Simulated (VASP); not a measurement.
# Si16B (a cell with a defect) in VASP: single point with r2SCAN

Aim: the single point of Si16B (a cell with a defect) with r2SCAN.

Program: VASP 6.6.1. These are calculated values, not measurements. Logs are shortened: lines on timing, memory, paths and dates and some standing lists are left out, and cuts for length are marked.

## Step 1: The cell of the first run

The cell holds a defect, 17 atoms: a = 7.679 Å, b = 7.679 Å, c = 7.679 Å, α = 60.00°, β = 60.00°, γ = 60.00°.

## Step 2: Single point, r2SCAN, collinear spin

File POSCAR:

```
Si16B
1.0
    0.0000000000      5.4300000000      5.4300000000
    5.4300000000      0.0000000000      5.4300000000
    5.4300000000      5.4300000000      0.0000000000
Si B
16 1
Direct
    0.0002668508     -0.0000953959     -0.0000615101
    0.1204930939      0.1259391344      0.1264089319
    0.0034236648     -0.0018083794      0.4994501842
    0.1209738490      0.1259727440      0.6272189687
    0.0038664825      0.4989447514     -0.0016342541
    0.1206093002      0.6271763352      0.1264111418
    0.0032960405      0.4990829650      0.4994768877
    0.1227606814      0.6257076427      0.6258676796
    0.4912955801      0.0006572744      0.0004482505
    0.6270151013      0.1244005525      0.1241103131
    0.4919554328      0.0004405157      0.5070961326
    0.6323997238      0.1182308471      0.6244660221
    0.4914534991      0.5074984346      0.0003859116
    0.6329567219      0.6243872928      0.1181714549
    0.4962253223      0.5012553407      0.5012494475
    0.6322370166      0.6249173112      0.6245771639
    0.5735236648      0.8083450276      0.8104074586
```

File INCAR.step1:

```
  ALGO = Normal
  EDIFF = 1E-4
  ENCUT = 520
  GGA = PE
  ISMEAR = 0
  ISPIN = 2
  LASPH = True
  LCHARG = False
  LREAL = Auto
  LWAVE = True
  MAGMOM = 0 0 0 0 0 0 0 0 0 0.05 0 0 0 0 0 0 0.13
  NBANDS = 52
  NELM = 150
  PREC = Accurate
  SIGMA = 0.02
```

File INCAR.step2:

```
  ALGO = Normal
  EDIFF = 1E-7
  ENCUT = 520
  ISIF = 2
  ISMEAR = 0
  ISPIN = 2
  ISTART = 1
  LASPH = True
  LCHARG = False
  LMIXTAU = True
  LORBIT = 11
  LREAL = Auto
  LWAVE = False
  MAGMOM = 0 0 0 0 0 0 0 0 0 0.05 0 0 0 0 0 0 0.13
  METAGGA = R2SCAN
  NBANDS = 52
  NELM = 150
  PREC = Accurate
  SIGMA = 0.02
```

File KPOINTS:

```
k-points
0
Gamma
  2 2 2
```

Potentials or basis: VASP PAW PBE potentials, release 64 (Si, B).

The run is started by

```
$ cat potpaw_PBE.64/Si/POTCAR potpaw_PBE.64/B/POTCAR > POTCAR
$ cp INCAR.step1 INCAR
$ mpirun -np 1 vasp_std > vasp.out
$ cp INCAR.step2 INCAR
$ mpirun -np 1 vasp_std > vasp.out
```

OUTCAR:

```text
EDIFF = 1E-7
   ENCUT = 520
   ISIF = 2
   ISMEAR = 0
   ISPIN = 2
   ISTART = 1
   LASPH = True
   LORBIT = 11
   LREAL = Auto
   METAGGA = R2SCAN
   NELM = 150
   PREC = Accurate

 ion  position               nearest neighbor table
   1  0.000  1.000  1.000-   4 2.34   6 2.34   2 2.34  10 2.34
   2  0.120  0.126  0.126-   9 2.33   1 2.34   5 2.34   3 2.34
   3  0.003  0.998  0.499-  12 2.33   8 2.34   2 2.34   4 2.34
   4  0.121  0.126  0.627-  11 2.33   1 2.34   3 2.34   7 2.34
   5  0.004  0.499  0.998-  14 2.33   8 2.34   2 2.34   6 2.34
   6  0.121  0.627  0.126-  13 2.33   1 2.34   5 2.34   7 2.34
   7  0.003  0.499  0.499-  16 2.33   8 2.34   6 2.34   4 2.34
   8  0.123  0.626  0.626-   7 2.34   3 2.34   5 2.34  15 2.34
   9  0.491  0.001  0.000-  17 2.24   2 2.33  12 2.36  14 2.36  10 2.40
  10  0.627  0.124  0.124-   1 2.34  11 2.40  13 2.40   9 2.40
  11  0.492  0.000  0.507-  17 2.26   4 2.33  16 2.36  12 2.36  10 2.40
  12  0.632  0.118  0.624-  17 2.22   3 2.33  11 2.36   9 2.36  15 2.40
  13  0.491  0.507  0.000-  17 2.24   6 2.33  16 2.36  14 2.36  10 2.40
  14  0.633  0.624  0.118-  17 2.21   5 2.33  13 2.36   9 2.36  15 2.40
  15  0.496  0.501  0.501-   8 2.34  16 2.40  12 2.40  14 2.40
  16  0.632  0.625  0.625-  17 2.23   7 2.33  11 2.36  13 2.36  15 2.40
  17  0.574  0.808  0.810-  14 2.21  12 2.22  16 2.23   9 2.24  13 2.24  11 2.26

  LATTYP: Found a face centered cubic cell.
 ALAT       =    10.8600000000

  Lattice vectors:

 A1 = (   0.0000000000,   5.4300000000,   5.4300000000)
 A2 = (   5.4300000000,   0.0000000000,   5.4300000000)
 A3 = (   5.4300000000,   5.4300000000,   0.0000000000)

Analysis of symmetry for initial positions (statically):
=====================================================================
 Subroutine PRICEL returns:
 Original cell was already a primitive cell.

 Routine SETGRP: Setting up the symmetry group for a
 face centered cubic supercell.

 Subroutine GETGRP returns: Found  1 space group operations
 (whereof  1 operations were pure point group operations)
 out of a pool of 48 trial point group operations.

The static configuration has the point symmetry C_1 .

Analysis of symmetry for dynamics (positions and initial velocities):
=====================================================================
 Subroutine PRICEL returns:
 Original cell was already a primitive cell.

 Routine SETGRP: Setting up the symmetry group for a
 face centered cubic supercell.

 Subroutine GETGRP returns: Found  1 space group operations
 (whereof  1 operations were pure point group operations)
 out of a pool of 48 trial point group operations.

The dynamic configuration has the point symmetry C_1 .

Analysis of structural, dynamic, and magnetic symmetry:
=====================================================================
 Subroutine PRICEL returns:
 Original cell was already a primitive cell.

 Routine SETGRP: Setting up the symmetry group for a
 face centered cubic supercell.

 Subroutine GETGRP returns: Found  1 space group operations
 (whereof  1 operations were pure point group operations)
 out of a pool of 48 trial point group operations.

The overall configuration has the point symmetry C_1 .

 Subroutine INISYM returns: Found  1 space group operations
 (whereof  1 operations are pure point group operations),
 and found     1 'primitive' translations

----------------------------------------------------------------------------------------

                                     Primitive cell

  volume of cell :     320.2060

  direct lattice vectors                    reciprocal lattice vectors
     0.000000000  5.430000000  5.430000000    -0.092081031  0.092081031  0.092081031
     5.430000000  0.000000000  5.430000000     0.092081031 -0.092081031  0.092081031
     5.430000000  5.430000000  0.000000000     0.092081031  0.092081031 -0.092081031

  length of vectors
     7.679179644  7.679179644  7.679179644     0.159489025  0.159489025  0.159489025

  position of ions in fractional coordinates (direct lattice)
     0.000266851  0.999904604  0.999938490
     0.120493094  0.125939134  0.126408932
     0.003423665  0.998191621  0.499450184
     0.120973849  0.125972744  0.627218969
     0.003866483  0.498944751  0.998365746
     0.120609300  0.627176335  0.126411142
[... 9 lines left out ...]
     0.632237017  0.624917311  0.624577164
[... 65 lines left out ...]
   NGXF,Y,Z  is equivalent  to a cutoff of  25.98, 25.98, 25.98 a.u.
 SYSTEM =  unknown system
   PREC   = accura    normal or accurate (medium, high low for compatibility)
   ISTART =      1    job   : 0-new  1-cont  2-samecut
   ICHARG =      0    charge: 1-file 2-atom 10-const
   ISPIN  =      2    spin polarized calculation?
   LNONCOLLINEAR =      F non collinear calculations
   LSORBIT =      F    spin-orbit coupling
   LASPH  =      T    aspherical Exc in radial PAW
   ENCUT  =  520.0 eV  38.22 Ry    6.18 a.u.  14.28 14.28 14.28*2*pi/ulx,y,z
   NELM   =    150;   NELMIN=  2; NELMDL=  0     # of ELM steps
   EDIFF  = 0.1E-06   stopping-criterion for ELM
   LREAL  =      T    real-space projection
   EDIFFG = 0.1E-05   stopping-criterion for IOM
   NSW    =      0    number of steps for IOM
   IBRION =     -1    ionic relax: 0-MD 1-quasi-New 2-CG
   NFREE  =      0    steps in history (QN), initial steepest desc. (CG)
   ISIF   =      2    stress and relaxation
   ISYM   =      2    0-nonsym 1-usesym 2-fastsym
   POTIM  = 0.5000    time-step for ionic-motion
   TEBEG  =    0.0;   TEEND  =   0.0 temperature during run
   PSTRESS=    0.0 pullay stress
   NELECT =      67.0000    total number of electrons
   NUPDOWN=      -1.0000    fix difference up-down
   EMIN   =  10.00;   EMAX   =-10.00  energy-range for DOS
   EFERMI =   0.00;   METHOD = LEGACY
   ISMEAR =     0;   SIGMA  =   0.02  broadening in eV -4-tet -1-fermi 0-gaus
   EFERMI_NEDOS =   21; number of points for ismear=-14 and -15
   IALGO  =     38    algorithm
   IMIX   =      4    mixing-type and parameters
     AMIX     =   0.40;   BMIX     =  1.00
     AMIX_MAG =   1.60;   BMIX_MAG =  1.00
  volume/ion in A,a.u.               =      18.84       127.11
  Fermi-wavevector in a.u.,A,eV,Ry     =   0.971904  1.836632 12.852022  0.944597
  Thomas-Fermi vector in A             =   2.102159
   LORBIT       =     11    0 simple, 1 ext, 2 COOP (PROOUT), +10 PAW based schemes
   METAGGA = R2SCAN    functional components
   LHFCALC =     F    Hartree Fock is set to
   AEXX    =    0.0000 exact exchange contribution
   IVDW    =     0    specifies the selected vdW correction
   LEPSILON=     F    determine dielectric tensor
   LRPA    =     F    only Hartree local field effects (RPA)
 spin polarized calculation
 Gauss-broadening in eV      SIGMA  =   0.02
  energy-cutoff  :      520.00
  volume of cell :      320.21
 maximum number of plane-waves:      8646
 NGX is ok and might be reduce to    60

 number of electron      67.0000001 magnetization       0.7500000

 Free energy of the ion-electron system (eV)
  ---------------------------------------------------
  ext. energy  EPLUGINS =         0.00000000
  ---------------------------------------------------
  free energy    TOTEN  =      -142.75737441 eV

  energy without entropy =     -142.75737441  energy(sigma->0) =     -142.75737441

 E-fermi :   6.3497     XC(G=0): -10.0292

 val. band max:        6.2388845742   @ k =   0.0000   0.0000   0.5000
 cond. band min:       6.4954013020   @ k =   0.5000   0.0000   0.5000
 fundamental gap:      0.2565167277
 Fermi energy:         6.3497463092

 spin component 1

 k-point     1 :       0.0000    0.0000    0.0000
  band No.  band energies     occupation
      1      -7.1686      1.00000
      2      -4.9160      1.00000
      3      -4.5780      1.00000
      4      -4.5778      1.00000
      5      -4.1170      1.00000
      6      -3.1073      1.00000
[... 373 lines left out ...]
     44      10.1349      0.00000
     45      10.4945      0.00000
 Fermi energy:         6.3497463092

 spin component 2

 k-point     1 :       0.0000    0.0000    0.0000
  band No.  band energies     occupation
      1      -7.0868      1.00000
      2      -4.8499      1.00000
      3      -4.5351      1.00000
      4      -4.5348      1.00000
      5      -4.0546      1.00000
      6      -2.9611      1.00000
[... 373 lines left out ...]
     44      10.3565      0.00000
     45      10.5314      0.00000
 [bands above 45 left out]

------------------------ aborting loop because EDIFF is reached ----------------------------------------

  FORCE on cell =-STRESS in cart. coord.  units (eV):
  Direction    XX          YY          ZZ          XY          YZ          ZX
  --------------------------------------------------------------------------------------
  -------------------------------------------------------------------------------------
  Total        2.4390379      2.4468094      2.4391998     -2.0091453      2.0072325     -2.0179743
  in kB       12.2039283     12.2428135     12.2047386    -10.0529251     10.0433540    -10.0971018
  external PRESSURE =      12.2171601 kB  Pullay stress =       0.0000000 kB

 VOLUME and BASIS-vectors are now :
 -----------------------------------------------------------------------------
  energy-cutoff  :      520.00
  volume of cell :      320.21
      direct lattice vectors                 reciprocal lattice vectors
     0.000000000  5.430000000  5.430000000    -0.092081031  0.092081031  0.092081031
     5.430000000  0.000000000  5.430000000     0.092081031 -0.092081031  0.092081031
     5.430000000  5.430000000  0.000000000     0.092081031  0.092081031 -0.092081031

 POSITION                                       TOTAL-FORCE (eV/Angst)
 -----------------------------------------------------------------------------------
     10.85915      5.43112      5.43093         0.004533     -0.004628     -0.004547
      1.37025      1.34068      1.33813         0.009103     -0.001481     -0.001184
      8.13220      2.73061      5.43877        -0.000497     -0.000571      0.007177
      4.08983      4.06269      1.34092         0.001242     -0.008065     -0.000963
      8.13040      5.44212      2.73027        -0.000877      0.005940      0.000367
      4.09198      1.34132      4.06048         0.000966     -0.001492     -0.009012
[... 9 lines left out ...]
      6.78475      6.82450      6.82635         0.005873      0.004138      0.000784
      8.78983      7.51475      7.50355        -0.007424     -0.002180      0.005202
 -----------------------------------------------------------------------------------
    total drift:                                0.002636     -0.001604     -0.002999

  FREE ENERGIE OF THE ION-ELECTRON SYSTEM (eV)
  ---------------------------------------------------
  free  energy   TOTEN  =      -142.7573744137 eV

  energy  without entropy=     -142.7573744137  energy(sigma->0) =     -142.75737441

 total charge

# of ion       s       p       d       tot
------------------------------------------
    1        0.738   0.984   0.000   1.722
    2        0.738   0.986   0.000   1.723
    3        0.738   0.983   0.000   1.722
    4        0.737   0.985   0.000   1.723
    5        0.739   0.983   0.000   1.722
    6        0.738   0.986   0.000   1.723
[... 9 lines left out ...]
   16        0.736   0.950   0.000   1.687
   17        0.740   0.951   0.000   1.691
--------------------------------------------------
tot         12.580  16.384   0.000  28.963

 magnetization (x)

# of ion       s       p       d       tot
------------------------------------------
    1       -0.001  -0.001   0.000  -0.002
    2        0.000   0.000   0.000   0.000
    3        0.000   0.002   0.000   0.003
    4        0.000   0.000   0.000   0.000
    5        0.000   0.002   0.000   0.003
    6        0.000   0.000   0.000   0.000
[... 9 lines left out ...]
   16        0.010   0.005   0.000   0.015
   17        0.079   0.039   0.000   0.118
--------------------------------------------------
tot          0.152   0.151   0.000   0.304
```

Wall time 49 min (1 thread of Intel Xeon 8259CL, shared host); peak memory 0.82 GiB.

Results:

* Free energy: -142.7574 eV
* Pressure: 1.2 GPa
* Largest force: 0.017 eV/Å
* Net moment: 0.75 μB per cell
* Site moments: Si -0.00, +0.00, +0.01, +0.06, +0.02, +0.03 (each value once); B +0.12 μB
* Valence electrons inside the program's atomic spheres: Si 1.72, 1.69 (each value once); B 1.69

Forces in eV/Å, atoms in the order of the input:
```
Si   0.005 -0.005 -0.005
Si   0.009 -0.001 -0.001
Si   0.000 -0.001  0.007
Si   0.001 -0.008 -0.001
Si  -0.001  0.006  0.000
Si   0.001 -0.001 -0.009
Si  -0.007  0.000  0.000
Si  -0.010  0.010  0.010
Si   0.005  0.010  0.006
Si   0.007 -0.009 -0.008
Si  -0.004 -0.006  0.006
Si   0.000  0.004 -0.006
Si  -0.005  0.009 -0.005
Si   0.000 -0.007  0.000
Si   0.001 -0.002 -0.001
Si   0.006  0.004  0.001
B   -0.007 -0.002  0.005
```

Stress tensor (GPa, compression positive):
```
 1.22 -1.01 -1.01
-1.01  1.22  1.00
-1.01  1.00  1.22
```

Levels at points of the mesh, in eV from the Fermi level:
Spin up:
```tsv
k point	band 32	band 33	band 34	band 35	band 36	band 37
(0.00, 0.00, 0.00)	-0.52	-0.52	-0.51	0.45	0.45	0.48
(0.50, 0.00, 0.00)	-1.29	-1.29	0.21	1.25	1.25	1.27
(0.00, 0.50, 0.00)	-1.25	-0.73	-0.11	0.26	1.18	1.31
(0.00, 0.00, 0.50)	-1.25	-0.72	-0.11	0.26	1.18	1.31
(0.50, 0.50, 0.50)	-1.25	-0.73	-0.11	0.26	1.18	1.31
(0.50, 0.50, 0.00)	-1.88	-0.43	-0.13	0.57	1.49	1.71
(0.00, 0.50, 0.50)	-1.88	-0.43	-0.13	0.57	1.49	1.71
(0.50, 0.00, 0.50)	-1.88	-0.44	-0.13	0.57	1.49	1.71
```
Spin down:
```csv
k point,band 31,band 32,band 33,band 34,band 35,band 36
"(0.00, 0.00, 0.00)",-1.15,-0.46,-0.46,-0.46,0.47,0.47
"(0.50, 0.00, 0.00)",-1.29,-1.28,-1.27,0.49,1.30,1.30
"(0.00, 0.50, 0.00)",-1.31,-1.18,-0.52,0.17,0.36,1.21
"(0.00, 0.00, 0.50)",-1.31,-1.18,-0.51,0.18,0.36,1.21
"(0.50, 0.50, 0.50)",-1.31,-1.18,-0.52,0.17,0.36,1.21
"(0.50, 0.50, 0.00)",-1.84,-1.83,-0.26,0.15,0.78,1.55
"(0.00, 0.50, 0.50)",-1.84,-1.83,-0.26,0.15,0.78,1.55
"(0.50, 0.00, 0.50)",-1.84,-1.83,-0.26,0.15,0.79,1.55
```

Caveat: the k points lie up to 0.50 Å⁻¹ apart; a moment this small can come from the mesh or the smearing; the PAW data sets were made with another functional, which shifts forces and pressure a little.
